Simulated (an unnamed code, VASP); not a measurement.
Two plane-wave programs on Hg

```
Hg
1.0
    -1.79341    1.79341    1.79341
     1.79341   -1.79341    1.79341
     1.79341    1.79341   -1.79341
Hg
1
Direct
  0.00000 0.00000 0.00000
```

Alike in both runs: task relaxation of cell and atoms; functional r2SCAN; k mesh 12 × 12 × 12; occupations fermi-dirac, width 0.1 eV; no spin polarisation.

|  | VASP | unnamed code |
| --- | --- | --- |
| version | VASP 6.6.1 | unnamed code |
| potentials or method | VASP PAW PBE potentials, release 64 (Hg), cutoff 550 eV | plane waves (500 eV) with PAW, scalar-relativistic |
| valence electrons in the cell | 12 | 20 |

The unnamed code gave:

```
relaxed volume (Å³/atom)                                     : 26.65
relaxed cell length with the largest relative difference (Å) : 3.259
```

Problem. What did VASP give for the same quantities?

Solution. Relaxed volume (Å³/atom): 27.08; relaxed cell length with the largest relative difference (Å): 3.276.

VASP's potentials were made for PBE, not for r2SCAN. VASP's potentials hold 12 valence electrons a cell and the unnamed code's 20, so a difference there can come from the potentials and not from the codes.

Neither program's run includes spin-orbit coupling. Noted on VASP's run: the volume moved by over 15 %.

Time and hardware:

|  | VASP | unnamed code |
| --- | --- | --- |
| wall time | not given | 23 s |
| run on | 1 core | 1 thread |
| processor | Intel Xeon 6975P-C (Granite Rapids) | Intel Xeon Platinum 8259CL (Skylake/Cascade Lake) |
| launch command | `mpirun -np 1 vasp_std > vasp.out` | `dft run input.yaml --threads 1 --pin off --max-ram 3584MiB --backend cpu --events-out ev --progress --plain --runs-dir out` |

Each run was timed once on a shared host, so it is rough. The unnamed code's time covers its whole relaxation, of 7 steps. The unnamed code was a development build. These times show the scale of the cost.
